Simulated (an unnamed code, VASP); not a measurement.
# Bi in VASP and in the unnamed code

```
Bi
1.0
     3.02335    0.00000    0.00000
    -1.51168    2.61830    0.00000
     0.00000    0.00000    4.69427
Bi
2
Cartesian
  0.0000 1.7455 1.1736
  1.5117 0.8728 3.5207
```

Alike in both runs: task relaxation of cell and atoms; functional PBEsol; k mesh 6 × 6 × 4; occupations gaussian, width 0.1 eV; no spin polarisation.

```csv
,VASP,unnamed code
version,VASP 6.6.1,unnamed code
potentials or method,"VASP PAW PBE potentials, release 64 (Bi_d), cutoff 600 eV","scalar-relativistic, plane waves, PAW"
valence electrons in the cell,30,30
```

```tsv
	VASP	unnamed code	unnamed code less VASP
gap on the k mesh at the Fermi level, each at its own relaxed structure (eV)	none	none	-
relaxed volume (Å³/atom)	29.79	29.78	-0.006
relaxed cell length with the largest relative difference (Å)	5.791	5.769	-0.0223
```

VASP's potentials were made for PBE, not for PBEsol. A gap of «none» marks a metal or a gap that the smearing closes.

The k mesh is coarse, so the values compare programs but aren't converged. Neither program's run includes spin-orbit coupling. Noted on VASP's run: the volume moved by over 15 %.

Time and hardware:

|  | VASP | unnamed code |
| --- | --- | --- |
| wall time | not given | 3.4 s |
| run on | 1 core | 1 thread |
| processor | Intel Xeon 8259CL | AMD EPYC 9R45 (Zen 5) |
| launch command | `mpirun -np 1 vasp_std > vasp.out` | `dft run input.yaml --threads 1 --pin off --max-ram 2560MiB --backend cpu --events-out ev --progress --plain --runs-dir out` |

Each time is that of a single run on a shared host, so it is rough. The unnamed code's time covers its whole relaxation, of 10 steps. The unnamed code was a development build. These times show the scale of the cost.
